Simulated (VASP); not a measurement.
# Ru (P6_3/mmc) in VASP: notebook, part 2 of 2

VASP 6.6.1.

### Step 4. Single point, PBE

This run uses another cell than the first one, of 16.28 Å³/atom.

INCAR

```
SYSTEM = Ru
  ALGO = Fast
  EDIFF = 1E-6
  ENCUT = 520
  GGA = PE
  ISIF = 2
  ISMEAR = 0
  LASPH = .TRUE.
  LCHARG = .FALSE.
  LREAL = .FALSE.
  LWAVE = .FALSE.
  NBANDS = 21
  NELM = 60
  PREC = Accurate
  SIGMA = 0.15
```

KPOINTS

```
k-points
0
G
  18 18 10
  0 0 0
```

POSCAR

```
Ru
1.0
    2.8467000000      0.0000000000      0.0000000000
   -1.4233500000      2.4653145169      0.0000000000
    0.0000000000      0.0000000000      4.6404000000
Ru
2
Direct
    0.3333333333      0.6666666667      0.2500000000
    0.6666666667      0.3333333333      0.7500000000
```

Potentials or basis: VASP PAW PBE potentials, release 64 (Ru_pv).

Command:

```
> cat potpaw_PBE.64/Ru_pv/POTCAR > POTCAR
> mpirun -np 1 vasp_std > vasp.out
```

OUTCAR:

```text
SYSTEM = Ru
   EDIFF = 1E-6
   ENCUT = 520
   GGA = PE
   ISIF = 2
   ISMEAR = 0
   LASPH = .TRUE.
   LREAL = .FALSE.
   NELM = 60
   PREC = Accurate

 ion  position               nearest neighbor table
   1  0.333  0.667  0.250-   2 2.84   2 2.84   2 2.84   2 2.84   2 2.84   2 2.84
   2  0.667  0.333  0.750-   1 2.84   1 2.84   1 2.84   1 2.84   1 2.84   1 2.84

  LATTYP: Found a hexagonal cell.
 ALAT       =     2.8467000000
 C/A-ratio  =     1.6300980082

  Lattice vectors:

 A1 = (   2.8467000000,   0.0000000000,   0.0000000000)
 A2 = (  -1.4233500000,   2.4653145169,   0.0000000000)
 A3 = (   0.0000000000,   0.0000000000,   4.6404000000)

Analysis of symmetry for initial positions (statically):
=====================================================================
 Subroutine PRICEL returns:
 Original cell was already a primitive cell.

 Routine SETGRP: Setting up the symmetry group for a
 hexagonal supercell.

 Subroutine GETGRP returns: Found 24 space group operations
 (whereof 12 operations were pure point group operations)
 out of a pool of 24 trial point group operations.

The static configuration has the point symmetry D_3d.
 The point group associated with its full space group is D_6h.

Analysis of symmetry for dynamics (positions and initial velocities):
=====================================================================
 Subroutine PRICEL returns:
 Original cell was already a primitive cell.

 Routine SETGRP: Setting up the symmetry group for a
 hexagonal supercell.

 Subroutine GETGRP returns: Found 24 space group operations
 (whereof 12 operations were pure point group operations)
 out of a pool of 24 trial point group operations.

The dynamic configuration has the point symmetry D_3d.
 The point group associated with its full space group is D_6h.

 Subroutine INISYM returns: Found 24 space group operations
 (whereof 12 operations are pure point group operations),
 and found     1 'primitive' translations

----------------------------------------------------------------------------------------

                                     Primitive cell

  volume of cell :      32.5664

  direct lattice vectors                    reciprocal lattice vectors
     2.846700000  0.000000000  0.000000000     0.351283943  0.202813879  0.000000000
    -1.423350000  2.465314517  0.000000000     0.000000000  0.405627758  0.000000000
     0.000000000  0.000000000  4.640400000     0.000000000  0.000000000  0.215498664

  length of vectors
     2.846700000  2.846700000  4.640400000     0.405627758  0.405627758  0.215498664

  position of ions in fractional coordinates (direct lattice)
     0.333333333  0.666666667  0.250000000
     0.666666667  0.333333333  0.750000000

  ion indices of the primitive-cell ions
   primitive index   ion index
                 1           1
                 2           2

----------------------------------------------------------------------------------------

 KPOINTS: k-points

Automatic generation of k-mesh.
 Grid dimensions read from file:
 generate k-points for:   18   18   10

 Generating k-lattice:

  Cartesian coordinates                     Fractional coordinates (reciprocal lattice)
     0.019515775  0.011267438  0.000000000     0.055555556 -0.000000000  0.000000000
     0.000000000  0.022534875  0.000000000     0.000000000  0.055555556  0.000000000
     0.000000000  0.000000000  0.021549866     0.000000000  0.000000000  0.100000000

  Length of vectors
     0.022534875  0.022534875  0.021549866

  Shift w.r.t. Gamma in fractional coordinates (k-lattice)
     0.000000000  0.000000000  0.000000000

 Subroutine IBZKPT returns following result:
 ===========================================

 Found    222 irreducible k-points:

 Following reciprocal coordinates:
            Coordinates               Weight
  0.000000  0.000000  0.000000      1.000000
  0.055556 -0.000000  0.000000      6.000000
  0.111111 -0.000000  0.000000      6.000000
  0.166667 -0.000000  0.000000      6.000000
  0.222222 -0.000000  0.000000      6.000000
  0.277778 -0.000000  0.000000      6.000000
[... 16 lines left out ...]
  0.333333  0.111111  0.000000     12.000000
  0.388889  0.111111  0.000000     12.000000
 [... further k-points ...]
   k-points           NKPTS =    222   k-points in BZ     NKDIM =    222   number of bands    NBANDS=     21
   number of dos      NEDOS =    301   number of ions     NIONS =      2
   total plane-waves  NPLWV =  20736
   dimension x,y,z NGX =    24 NGY =   24 NGZ =   36
   dimension x,y,z NGXF=    48 NGYF=   48 NGZF=   72
   ions per type =               2
   NGX,Y,Z   is equivalent  to a cutoff of  14.02, 14.02, 12.90 a.u.
   NGXF,Y,Z  is equivalent  to a cutoff of  28.03, 28.03, 25.79 a.u.
 SYSTEM =  Ru
   PREC   = accura    normal or accurate (medium, high low for compatibility)
   ISTART =      0    job   : 0-new  1-cont  2-samecut
   ICHARG =      2    charge: 1-file 2-atom 10-const
   ISPIN  =      1    spin polarized calculation?
   LNONCOLLINEAR =      F non collinear calculations
   LSORBIT =      F    spin-orbit coupling
   LASPH  =      T    aspherical Exc in radial PAW
   ENCUT  =  520.0 eV  38.22 Ry    6.18 a.u.   5.29  5.29  8.63*2*pi/ulx,y,z
   NELM   =     60;   NELMIN=  2; NELMDL= -5     # of ELM steps
   EDIFF  = 0.1E-05   stopping-criterion for ELM
   LREAL  =      F    real-space projection
   EDIFFG = 0.1E-04   stopping-criterion for IOM
   NSW    =      0    number of steps for IOM
   IBRION =     -1    ionic relax: 0-MD 1-quasi-New 2-CG
   NFREE  =      0    steps in history (QN), initial steepest desc. (CG)
   ISIF   =      2    stress and relaxation
   ISYM   =      2    0-nonsym 1-usesym 2-fastsym
   POTIM  = 0.5000    time-step for ionic-motion
   TEBEG  =    0.0;   TEEND  =   0.0 temperature during run
   PSTRESS=    0.0 pullay stress
   NELECT =      28.0000    total number of electrons
   NUPDOWN=      -1.0000    fix difference up-down
   EMIN   =  10.00;   EMAX   =-10.00  energy-range for DOS
   EFERMI =   0.00;   METHOD = LEGACY
   ISMEAR =     0;   SIGMA  =   0.15  broadening in eV -4-tet -1-fermi 0-gaus
   EFERMI_NEDOS =   21; number of points for ismear=-14 and -15
   IALGO  =     68    algorithm
   IMIX   =      4    mixing-type and parameters
     AMIX     =   0.40;   BMIX     =  1.00
     AMIX_MAG =   1.60;   BMIX_MAG =  1.00
  volume/ion in A,a.u.               =      16.28       109.88
  Fermi-wavevector in a.u.,A,eV,Ry     =   1.556698  2.941733 32.971114  2.423309
  Thomas-Fermi vector in A             =   2.660456
   LORBIT       =      0    0 simple, 1 ext, 2 COOP (PROOUT), +10 PAW based schemes
   GGA     = PE    functional components
   LHFCALC =     F    Hartree Fock is set to
   AEXX    =    0.0000 exact exchange contribution
   IVDW    =     0    specifies the selected vdW correction
   LEPSILON=     F    determine dielectric tensor
   LRPA    =     F    only Hartree local field effects (RPA)
 non-spin polarized calculation
 RMM-DIIS sequential band-by-band and
 Gauss-broadening in eV      SIGMA  =   0.15
  energy-cutoff  :      520.00
  volume of cell :       32.57
 maximum number of plane-waves:       888
 NGX is ok and might be reduce to    24

 number of electron      28.0000008 magnetization

 Free energy of the ion-electron system (eV)
  ---------------------------------------------------
  ext. energy  EPLUGINS =         0.00000000
  ---------------------------------------------------
  free energy    TOTEN  =       -17.81000703 eV

  energy without entropy =      -17.78651013  energy(sigma->0) =      -17.79825858

 E-fermi :   9.7883     XC(G=0): -13.0197

 val. band max:        9.7863034494   @ k =   0.2778   0.2222   0.1000
 cond. band min:       9.7916128135   @ k =   0.2778  -0.0000   0.0000
 fundamental gap:      0.0053093641
 Fermi energy:         9.7883345648

 k-point     1 :       0.0000    0.0000    0.0000
  band No.  band energies     occupation
      1     -33.2543      2.00000
      2     -32.7539      2.00000
      3     -32.7539      2.00000
      4     -32.6803      2.00000
      5     -32.6731      2.00000
      6     -32.6731      2.00000
[... 13 lines left out ...]
     20      20.4873      0.00000
     21      20.4881      0.00000

 k-point     2 :       0.0556   -0.0000    0.0000
  band No.  band energies     occupation
      1     -33.2487      2.00000
      2     -32.7670      2.00000
      3     -32.7581      2.00000
      4     -32.6867      2.00000
      5     -32.6825      2.00000
      6     -32.6753      2.00000
[... 520 lines left out ...]
 k-point    24 :       0.3889    0.1111    0.0000
  band No.  band energies     occupation
      1     -33.1621      2.00000
      2     -33.0774      2.00000
      3     -33.0048      2.00000
      4     -32.9073      2.00000
      5     -32.8170      2.00000
      6     -32.7831      2.00000
[... 13 lines left out ...]
     20      19.8926      0.00000
     21      20.8568      0.00000

 [... further k-points ...]
[... 5 lines left out ...]
  --------------------------------------------------------------------------------------
  -------------------------------------------------------------------------------------
  Total       -6.3760991     -6.3760991     -8.3543976      0.0000000      0.0000000      0.0000000
  in kB     -313.6867616   -313.6867616   -411.0136720      0.0000000      0.0000000      0.0000000
  external PRESSURE =    -346.1290650 kB  Pullay stress =       0.0000000 kB

 VOLUME and BASIS-vectors are now :
 -----------------------------------------------------------------------------
  energy-cutoff  :      520.00
  volume of cell :       32.57
      direct lattice vectors                 reciprocal lattice vectors
     2.846700000  0.000000000  0.000000000     0.351283943  0.202813879  0.000000000
    -1.423350000  2.465314517  0.000000000     0.000000000  0.405627758  0.000000000
     0.000000000  0.000000000  4.640400000     0.000000000  0.000000000  0.215498664

 POSITION                                       TOTAL-FORCE (eV/Angst)
 -----------------------------------------------------------------------------------
     -0.00000      1.64354      1.16010        -0.000000      0.000000      0.000000
      1.42335      0.82177      3.48030         0.000000     -0.000000      0.000000
 -----------------------------------------------------------------------------------
    total drift:                                0.000000     -0.000000      0.000000

  FREE ENERGIE OF THE ION-ELECTRON SYSTEM (eV)
  ---------------------------------------------------
  free  energy   TOTEN  =       -17.8100070270 eV

  energy  without entropy=      -17.7865101254  energy(sigma->0) =      -17.79825858
```

OSZICAR:

```text
N       E                     dE             d eps       ncg     rms          rms(c)
DAV:   1     0.284454695533E+03    0.28445E+03   -0.17580E+04  9332   0.144E+03
DAV:   2    -0.136319598774E+02   -0.29809E+03   -0.28952E+03  9624   0.434E+02
DAV:   3    -0.192429451092E+02   -0.56110E+01   -0.55660E+01 10839   0.661E+01
DAV:   4    -0.192867317572E+02   -0.43787E-01   -0.43754E-01 12048   0.551E+00
DAV:   5    -0.192872584105E+02   -0.52665E-03   -0.52331E-03 10678   0.534E-01    0.119E+01
RMM:   6    -0.178492481841E+02    0.14380E+01   -0.36446E+00  9461   0.153E+01    0.209E+00
RMM:   7    -0.178154415254E+02    0.33807E-01   -0.24832E-01  9904   0.335E+00    0.730E-01
RMM:   8    -0.178104930409E+02    0.49485E-02   -0.17894E-02 10340   0.123E+00    0.271E-01
RMM:   9    -0.178099958978E+02    0.49714E-03   -0.18786E-03 10544   0.380E-01    0.333E-02
RMM:  10    -0.178100075594E+02   -0.11662E-04   -0.25680E-04 10795   0.123E-01    0.159E-02
RMM:  11    -0.178100073508E+02    0.20859E-06   -0.39837E-05 11695   0.520E-02    0.283E-03
RMM:  12    -0.178100060580E+02    0.12927E-05   -0.56629E-06  9240   0.163E-02    0.197E-03
RMM:  13    -0.178100071893E+02   -0.11313E-05   -0.92196E-07  7308   0.896E-03    0.780E-04
RMM:  14    -0.178100070270E+02    0.16233E-06   -0.33231E-07  6698   0.483E-03
   1 F= -.17810007E+02 E0= -.17798259E+02  d E =-.234969E-01
```

stdout:

```text
POSCAR found type information on POSCAR Ru
 POSCAR found :  1 types and       2 ions
 scaLAPACK will be used
 LDA part: xc-table for (Slater+PW92), standard interpolation
 POSCAR, INCAR and KPOINTS ok, starting setup
 FFT: planning ... GRIDC
 FFT: planning ... GRID_SOFT
 FFT: planning ... GRID
 WAVECAR not read
 entering main loop
WARNING in EDDRMM: call to ZHEGV failed, returncode =   6  3     20
WARNING in EDDRMM: call to ZHEGV failed, returncode =   8  4     20
WARNING in EDDRMM: call to ZHEGV failed, returncode =   6  3     20
```

Run time: 48 s. Hardware: 1 thread of Intel Xeon 6975P-C (Granite Rapids), shared host; peak memory 0.24 GiB.

Results:

| Item | Value |
| --- | --- |
| Free energy | -17.8100 eV |
| Pressure | -34.6 GPa |
| Band gap on the k mesh | zero (bands 14 and 15 overlap by 2.28 eV) |

Stress tensor (GPa, compression positive):
```
-31.37   0.00   0.00
  0.00 -31.37   0.00
  0.00   0.00 -41.10
```

Caveat: the stress differs along the axes, from -41 to -31 GPa.

### Step 5. The runs side by side

| cell | further INCAR settings | gap on the mesh (eV) | pressure (GPa) |
| --- | --- | --- | --- |
| a = 2.783, b = 2.783, c = 4.812 Å, angles 90.0, 90.0, 120.0°, 2 atoms | ALGO = Fast; EDIFF = 1e-07; NBANDS = 21 | none | -32.1 |
| a = 2.529, b = 2.529, c = 3.781 Å, angles 90.0, 90.0, 120.0°, 2 atoms | ALGO = Fast; EDIFF = 1e-07; NBANDS = 21 | none | 167.9 |
| a = 2.847, b = 2.847, c = 4.640 Å, angles 90.0, 90.0, 120.0°, 2 atoms | ALGO = Fast; EDIFF = 1e-06; NBANDS = 21 | none | -34.6 |

Alike in all rows: task single point; level PBE; potentials or basis VASP PAW PBE potentials, release 64 (Ru_pv); no spin polarisation; k mesh 18 × 18 × 10; cutoff (eV) 520; smearing gaussian 0.15 eV.

Caveats: the stress differs along the axes, from -48 to -24 GPa (at least some runs); the stress differs along the axes, from 146 to 212 GPa (at least some runs); the stress differs along the axes, from -41 to -31 GPa (at least some runs).

Total energies depend on the potentials used, so only differences within one code and one set of settings carry meaning.
